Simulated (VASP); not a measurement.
# In (I4/mmm) in VASP: single point with PBEsol

Aim: the single point of In with PBEsol.

All numbers are computed with VASP 6.6.1; they aren't measurements. Logs are shortened: lines on timing, memory, paths and dates and some standing lists are left out, and cuts for length are marked.

## Step 1: The cell of the first run

It takes space group I4/mmm (No. 139, tetragonal). The conventional cell has a = 3.256 Å, b = 3.256 Å, c = 4.814 Å, α = 90.00°, β = 90.00°, γ = 90.00°. In (site symmetry 4/mmm) has 12 In at 3.26 to 3.33 Å within 4.3 Å.

## Step 2: Single point, PBEsol

Input file INCAR:

```
SYSTEM = In
PREC = Accurate ; ENCUT = 500
EDIFF = 1E-6 ; ISMEAR = 1
SIGMA = 0.05 ; LREAL = .False.
LASPH = .True. ; NELM = 120
ALGO = Normal ; ISIF = 2
LWAVE = .False. ; LCHARG = .True.
GGA = PS ; LELF = .True.
LVHAR = .True. ; NBANDS = 12
GGA_COMPAT = .False.
```

Input file KPOINTS:

```
Automatic mesh
0
Gamma
  11 11 11
  0 0 0
```

Input file POSCAR:

```
In
1.0
   -1.6279210611      1.6279210611      2.4069713593
    1.6279210611     -1.6279210611      2.4069713593
    1.6279210611      1.6279210611     -2.4069713593
In
1
Direct
    0.0000000000      0.0000000000      0.0000000000
```

Potentials or basis: VASP PAW PBE potentials, release 64 (In_d).

On the command line:

```sh
> cat potpaw_PBE.64/In_d/POTCAR > POTCAR
> mpirun -np 1 vasp_std > vasp.out
```

OUTCAR:

```text
SYSTEM = In
   PREC = Accurate
   ENCUT = 500
   EDIFF = 1E-6
   ISMEAR = 1
   LREAL = .False.
   LASPH = .True.
   NELM = 120
   ISIF = 2
   GGA = PS

 ion  position               nearest neighbor table
   1  0.000  0.000  0.000-

  LATTYP: Found a body centered tetragonal cell.
 ALAT       =     3.2558421222
 C/A-ratio  =     1.4785553285

  Lattice vectors:

 A1 = (  -1.6279210611,   1.6279210611,   2.4069713593)
 A2 = (   1.6279210611,  -1.6279210611,   2.4069713593)
 A3 = (   1.6279210611,   1.6279210611,  -2.4069713593)

Analysis of symmetry for initial positions (statically):
=====================================================================
 Subroutine PRICEL returns:
 Original cell was already a primitive cell.

 Routine SETGRP: Setting up the symmetry group for a
 body centered tetragonal supercell.

 Subroutine GETGRP returns: Found 16 space group operations
 (whereof 16 operations were pure point group operations)
 out of a pool of 16 trial point group operations.

The static configuration has the point symmetry D_4h.

Analysis of symmetry for dynamics (positions and initial velocities):
=====================================================================
 Subroutine PRICEL returns:
 Original cell was already a primitive cell.

 Routine SETGRP: Setting up the symmetry group for a
 body centered tetragonal supercell.

 Subroutine GETGRP returns: Found 16 space group operations
 (whereof 16 operations were pure point group operations)
 out of a pool of 16 trial point group operations.

The dynamic configuration has the point symmetry D_4h.

 Subroutine INISYM returns: Found 16 space group operations
 (whereof 16 operations are pure point group operations),
 and found     1 'primitive' translations

----------------------------------------------------------------------------------------

                                     Primitive cell

  volume of cell :      25.5151

  direct lattice vectors                    reciprocal lattice vectors
    -1.627921061  1.627921061  2.406971359     0.000000000  0.307140200  0.207729933
     1.627921061 -1.627921061  2.406971359     0.307140200  0.000000000  0.207729933
     1.627921061  1.627921061 -2.406971359     0.307140200  0.307140200  0.000000000

  length of vectors
     3.330730413  3.330730413  3.330730413     0.370792162  0.370792162  0.434361836

  position of ions in fractional coordinates (direct lattice)
     0.000000000  0.000000000  0.000000000

  ion indices of the primitive-cell ions
   primitive index   ion index
                 1           1

----------------------------------------------------------------------------------------

 KPOINTS: Automatic mesh

Automatic generation of k-mesh.
 Grid dimensions read from file:
 generate k-points for:   11   11   11

 Generating k-lattice:

  Cartesian coordinates                     Fractional coordinates (reciprocal lattice)
     0.000000000  0.027921836  0.018884539     0.090909091  0.000000000  0.000000000
     0.027921836  0.000000000  0.018884539     0.000000000  0.090909091  0.000000000
     0.027921836  0.027921836  0.000000000     0.000000000  0.000000000  0.090909091

  Length of vectors
     0.033708378  0.033708378  0.039487440

  Shift w.r.t. Gamma in fractional coordinates (k-lattice)
     0.000000000  0.000000000  0.000000000

 Subroutine IBZKPT returns following result:
 ===========================================

 Found    126 irreducible k-points:

 Following reciprocal coordinates:
            Coordinates               Weight
  0.000000  0.000000  0.000000      1.000000
  0.090909  0.000000 -0.000000      8.000000
  0.181818  0.000000 -0.000000      8.000000
  0.272727  0.000000 -0.000000      8.000000
  0.363636  0.000000  0.000000      8.000000
  0.454545  0.000000 -0.000000      8.000000
[... 16 lines left out ...]
 -0.272727  0.181818 -0.000000     16.000000
 -0.181818  0.181818  0.000000      4.000000
 [... further k-points ...]
   k-points           NKPTS =    126   k-points in BZ     NKDIM =    126   number of bands    NBANDS=     12
   number of dos      NEDOS =    301   number of ions     NIONS =      1
   total plane-waves  NPLWV =  13824
   dimension x,y,z NGX =    24 NGY =   24 NGZ =   24
   dimension x,y,z NGXF=    48 NGYF=   48 NGZF=   48
   ions per type =               1
   NGX,Y,Z   is equivalent  to a cutoff of  11.98, 11.98, 11.98 a.u.
   NGXF,Y,Z  is equivalent  to a cutoff of  23.96, 23.96, 23.96 a.u.
 SYSTEM =  In
   PREC   = accura    normal or accurate (medium, high low for compatibility)
   ISTART =      0    job   : 0-new  1-cont  2-samecut
   ICHARG =      2    charge: 1-file 2-atom 10-const
   ISPIN  =      1    spin polarized calculation?
   LNONCOLLINEAR =      F non collinear calculations
   LSORBIT =      F    spin-orbit coupling
   LASPH  =      T    aspherical Exc in radial PAW
   ENCUT  =  500.0 eV  36.75 Ry    6.06 a.u.   6.07  6.07  6.07*2*pi/ulx,y,z
   NELM   =    120;   NELMIN=  2; NELMDL= -5     # of ELM steps
   EDIFF  = 0.1E-05   stopping-criterion for ELM
   LREAL  =      F    real-space projection
   EDIFFG = 0.1E-04   stopping-criterion for IOM
   NSW    =      0    number of steps for IOM
   IBRION =     -1    ionic relax: 0-MD 1-quasi-New 2-CG
   NFREE  =      0    steps in history (QN), initial steepest desc. (CG)
   ISIF   =      2    stress and relaxation
   ISYM   =      2    0-nonsym 1-usesym 2-fastsym
   POTIM  = 0.5000    time-step for ionic-motion
   TEBEG  =    0.0;   TEEND  =   0.0 temperature during run
   PSTRESS=    0.0 pullay stress
   NELECT =      13.0000    total number of electrons
   NUPDOWN=      -1.0000    fix difference up-down
   EMIN   =  10.00;   EMAX   =-10.00  energy-range for DOS
   EFERMI =   0.00;   METHOD = LEGACY
   ISMEAR =     1;   SIGMA  =   0.05  broadening in eV -4-tet -1-fermi 0-gaus
   EFERMI_NEDOS =   21; number of points for ismear=-14 and -15
   IALGO  =     38    algorithm
   IMIX   =      4    mixing-type and parameters
     AMIX     =   0.40;   BMIX     =  1.00
     AMIX_MAG =   1.60;   BMIX_MAG =  1.00
  volume/ion in A,a.u.               =      25.52       172.18
  Fermi-wavevector in a.u.,A,eV,Ry     =   1.307545  2.470902 23.261537  1.709675
  Thomas-Fermi vector in A             =   2.438273
   LORBIT       =      0    0 simple, 1 ext, 2 COOP (PROOUT), +10 PAW based schemes
   GGA     = PS    functional components
   LHFCALC =     F    Hartree Fock is set to
   AEXX    =    0.0000 exact exchange contribution
   IVDW    =     0    specifies the selected vdW correction
   LEPSILON=     F    determine dielectric tensor
   LRPA    =     F    only Hartree local field effects (RPA)
 non-spin polarized calculation
 Methfessel and Paxton  Order N= 1 SIGMA  =   0.05
  energy-cutoff  :      500.00
  volume of cell :       25.52
 maximum number of plane-waves:       661
   NGX = 13   NGY = 13   NGZ = 13

 number of electron      13.0000009 magnetization

 Free energy of the ion-electron system (eV)
  ---------------------------------------------------
  ext. energy  EPLUGINS =         0.00000000
  ---------------------------------------------------
  free energy    TOTEN  =        -2.98341311 eV

  energy without entropy =       -2.98339415  energy(sigma->0) =       -2.98340679

 E-fermi :   7.6470     XC(G=0): -10.5258

 val. band max:        7.6236577870   @ k =  -0.1818   0.3636   0.0909
 cond. band min:       7.6787448142   @ k =   0.2727   0.1818   0.0909
 fundamental gap:      0.0550870272
 Fermi energy:         7.6469805401

 k-point     1 :       0.0000    0.0000    0.0000
  band No.  band energies     occupation
      1      -6.9745      2.00000
      2      -6.9085      2.00000
      3      -6.9085      2.00000
      4      -6.7797      2.00000
      5      -6.7118      2.00000
      6      -2.0985      2.00000
      7      18.3901      0.00000
      8      18.3901      0.00000
      9      18.5053      0.00000
     10      19.2419      0.00000
     11      21.8197      0.00000
     12      21.8841      0.00000

 k-point     2 :       0.0909    0.0000   -0.0000
  band No.  band energies     occupation
      1      -6.9637      2.00000
      2      -6.9072      2.00000
      3      -6.8943      2.00000
      4      -6.7786      2.00000
      5      -6.7157      2.00000
      6      -1.9136      2.00000
      7      16.3258      0.00000
      8      18.0769      0.00000
      9      18.1315      0.00000
     10      19.0821      0.00000
     11      22.3965      0.00000
     12      22.4194      0.00000

 k-point     3 :       0.1818    0.0000   -0.0000
  band No.  band energies     occupation
      1      -6.9543      2.00000
      2      -6.9045      2.00000
      3      -6.8664      2.00000
      4      -6.7574      2.00000
      5      -6.7154      2.00000
      6      -1.3521      2.00000
      7      13.1434      0.00000
      8      17.3206      0.00000
      9      17.6299      0.00000
     10      19.0151      0.00000
     11      21.7127      0.00000
     12      23.2156      0.00000
[... 286 lines left out ...]
 k-point    23 :      -0.2727    0.1818   -0.0000
  band No.  band energies     occupation
      1      -7.0052      2.00000
      2      -6.8576      2.00000
      3      -6.7977      2.00000
      4      -6.7745      2.00000
      5      -6.6719      2.00000
      6      -0.3680      2.00000
      7      12.4745      0.00000
      8      14.3196      0.00000
      9      15.4809      0.00000
     10      17.2062      0.00000
     11      18.2721      0.00000
     12      24.6902      0.00000

 k-point    24 :      -0.1818    0.1818    0.0000
  band No.  band energies     occupation
      1      -6.9823      2.00000
      2      -6.8460      2.00000
      3      -6.8143      2.00000
      4      -6.8132      2.00000
      5      -6.7108      2.00000
      6      -1.0762      2.00000
      7      15.0271      0.00000
      8      15.1729      0.00000
      9      15.9537      0.00000
     10      17.0986      0.00000
     11      18.9836      0.00000
     12      25.1296      0.00000

 [... further k-points ...]

------------------------ aborting loop because EDIFF is reached ----------------------------------------

  FORCE on cell =-STRESS in cart. coord.  units (eV):
  Direction    XX          YY          ZZ          XY          YZ          ZX
  --------------------------------------------------------------------------------------
  -------------------------------------------------------------------------------------
  Total       -0.0048319     -0.0048319      0.0056780      0.0000000     -0.0000000      0.0000000
  in kB       -0.3034103     -0.3034103      0.3565432      0.0000000     -0.0000000      0.0000000
  external PRESSURE =      -0.0834258 kB  Pullay stress =       0.0000000 kB

 VOLUME and BASIS-vectors are now :
 -----------------------------------------------------------------------------
  energy-cutoff  :      500.00
  volume of cell :       25.52
      direct lattice vectors                 reciprocal lattice vectors
    -1.627921061  1.627921061  2.406971359     0.000000000  0.307140200  0.207729933
     1.627921061 -1.627921061  2.406971359     0.307140200  0.000000000  0.207729933
     1.627921061  1.627921061 -2.406971359     0.307140200  0.307140200  0.000000000

 POSITION                                       TOTAL-FORCE (eV/Angst)
 -----------------------------------------------------------------------------------
      0.00000      0.00000      0.00000         0.000000      0.000000     -0.000000
 -----------------------------------------------------------------------------------
    total drift:                                0.000000      0.000000      0.000000

  FREE ENERGIE OF THE ION-ELECTRON SYSTEM (eV)
  ---------------------------------------------------
  free  energy   TOTEN  =        -2.9834131062 eV

  energy  without entropy=       -2.9833941476  energy(sigma->0) =       -2.98340679
```

Wall time 24 s (1 thread of Intel Xeon 8481C, shared host); peak memory 0.16 GiB.

What came out:

| Property | Result |
| --- | --- |
| Free energy | -2.9834 eV |
| Pressure | 0.0 GPa |
| Band gap on the k mesh | zero (an odd number of electrons rules out a gap without spin polarisation) |

Levels at points of the mesh, in eV from the Fermi level:
| k point | band 3 | band 4 | band 5 | band 6 | band 7 | band 8 | band 9 | band 10 |
| --- | --- | --- | --- | --- | --- | --- | --- | --- |
| (0.00, 0.00, 0.00) | -14.56 | -14.43 | -14.36 | -9.75 | 10.74 | 10.74 | 10.86 | 11.59 |

Caveat: the PAW data sets were made with another functional, which shifts forces and pressure a little; spin-orbit coupling is left out, which moves the levels of the heavy elements.

The gap in the log of VASP goes by the Fermi energy; the results here count the filled bands.